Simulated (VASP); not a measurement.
Write the native input for VASP 6.6.1 that does the following.

- Task: relaxation of cell and atoms
- Functional: LDA
- Potentials or basis: VASP PAW LDA potentials, release 64 (Ti_sv, O)
- Cutoff: 600 eV
- k mesh: 18 × 18 × 10
- Occupations: fermi-dirac, width 0.15 eV
- Spin: no spin polarisation
- Target pressure: 2 GPa
- Dipole correction: no
- Further INCAR settings: ALGO = Normal; EDIFF = 1e-07; IBRION = 2; EDIFFG = -0.001; NSW = 80; ISIF = 3

The structure of Ti2O lies in POSCAR:

```
Ti2O
1.0
    2.9305479371      0.0000000000      0.0000000000
   -1.4652739686      2.5379289606      0.0000000000
    0.0000000000      0.0000000000      4.6710209581
Ti O
2 1
Direct
    0.6666666667      0.3333333333      0.2602113922
    0.3333333333      0.6666666667      0.7397886078
    0.0000000000      0.0000000000      0.0000000000
```

The input as run:

INCAR

```
SYSTEM = Ti2O
ALGO = Normal
EDIFF = 1E-7
EDIFFG = -0.001
ENCUT = 600
GGA_COMPAT = .False.
IBRION = 2
ISIF = 3
ISMEAR = -1
LASPH = .True.
LCHARG = .False.
LREAL = .False.
LWAVE = .False.
NELM = 120
NELMIN = 4
NSW = 80
PREC = Accurate
PSTRESS = 20.0
SIGMA = 0.15
```

KPOINTS

```
k-points
0
Gamma
  18 18 10
  0 0 0
```

Potentials or basis: VASP PAW LDA potentials, release 64 (Ti_sv, O).

Run with:

```bash
$ cat potpaw_LDA.64/Ti_sv/POTCAR potpaw_LDA.64/O/POTCAR > POTCAR
$ mpirun -np 1 vasp_std > vasp.out
```

Results of the run:

```
Relaxed volume                                             : 11.50 Å³/atom
Relaxed cell                                               : a = 2.922 Å, b = 2.922 Å, c = 4.666 Å, α = 90.00°, β = 90.00°, γ = 120.00°
Space group after relaxing (to 0.1 Å)                      : P-3m1 (No. 164)
Energy change on relaxing (the run minimises the enthalpy) : +0.6 meV/atom
Ionic steps                                                : 13
Pressure after relaxing                                    : 2.0 GPa
Band gap on the k mesh                                     : zero (bands 15 and 16 overlap by 0.82 eV)
```

Caveat: the cell is relaxed towards a set pressure, so the run minimises the enthalpy, not the energy.

Run time: 29 min on 1 thread of Oxide Virtual Turin-like Processor, on a shared host, peak memory 0.32 GiB.
